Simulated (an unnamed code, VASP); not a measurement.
## Cd2SO in VASP and in the unnamed code

The input INCAR:

```
  PREC = Accurate
  ENCUT = 700
  EDIFF = 1E-7
  ISMEAR = 0
  SIGMA = 0.1
  LREAL = F
  LASPH = T
  NELM = 120
  ALGO = Normal
  ISIF = 3
  LWAVE = F
  LCHARG = F
  GGA = PE
  IBRION = 2
  NSW = 90
  EDIFFG = -0.04
  GGA_COMPAT = F
  NELMIN = 4
```

KPOINTS

```
regular mesh
0
Gamma
  6 6 6
```

Contents of POSCAR:

```
Cd2SO
1.0
   -2.2667149800      2.2667149800      3.8551951300
    2.2667149800     -2.2667149800      3.8551951300
    2.2667149800      2.2667149800     -3.8551951300
Cd S O
2 1 1
Direct
    0.7349694500      0.7349694500      0.0000000000
    0.2650305500      0.2650305500      0.0000000000
    0.5000000000      0.5000000000      0.0000000000
    0.0000000000      0.0000000000      0.0000000000
```

Input for the unnamed code:

```yaml
crystal:
  lattice:
    - [-2.26671498, 2.26671498, 3.85519513]
    - [2.26671498, -2.26671498, 3.85519513]
    - [2.26671498, 2.26671498, -3.85519513]
  atoms:
    - { symbol: Cd, position: [0.73496945, 0.73496945, 0.0] }
    - { symbol: Cd, position: [0.26503055, 0.26503055, 0.0] }
    - { symbol: S, position: [0.5, 0.5, 0.0] }
    - { symbol: O, position: [0.0, 0.0, 0.0] }
basis:
  ecutwfc: 420
kpoints:
  mp_grid: { grid: [6, 6, 6] }
hamiltonian:
  xc: pbe
scf:
  occupations: { method: gaussian, width: 0.1 }
  lower_state_search: "off"
output:
  forces: true
  stress: true
  eigenvalues: true
relax:
  adjacent_minimum: "off"
  f_tol: 0.04
  max_steps: 70
  cell: { stress_tol: 0.4 }
```

Alike in both runs: task relaxation of cell and atoms; functional PBE; k mesh 6 × 6 × 6; occupations gaussian, width 0.1 eV; no spin polarisation.

|  | VASP | unnamed code |
| --- | --- | --- |
| version | VASP 6.6.1 | unnamed code |
| potentials or method | VASP PAW PBE potentials, release 64 (Cd_sv_GW, S, O) | scalar-relativistic, plane waves, PAW |
| plane-wave cutoff (eV) | 700 | 420 |
| valence electrons in the cell | 52 | 52 |

```tsv
	VASP	unnamed code	unnamed code less VASP
relaxed volume (Å³/atom)	30.88	39.64	+8.761
relaxed length of the cell vector where the two differ most in proportion (Å)	5.693	6.048	+0.3545
```

One of these differences is far larger than is usual between the two programs; its cause wasn't traced.

Noted on VASP's run: the volume moved by over 15 %.

Run times:

|  | VASP | unnamed code |
| --- | --- | --- |
| wall time | not given | 53 s |
| run on | 1 core | 1 thread |
| processor | Intel Xeon Platinum 8259CL (Skylake/Cascade Lake) | Intel Xeon Gold 6455B (Sapphire Rapids) |
| launch command | `mpirun -np 1 vasp_std > vasp.out` | `dft run input.yaml --threads 1 --pin off --max-ram 2560MiB --backend cpu --events-out ev --progress --plain --runs-dir out` |

Each run was timed once on a host shared with other jobs, which can slow it. The unnamed code's time covers its whole relaxation, of 16 steps. The unnamed code was a development build.
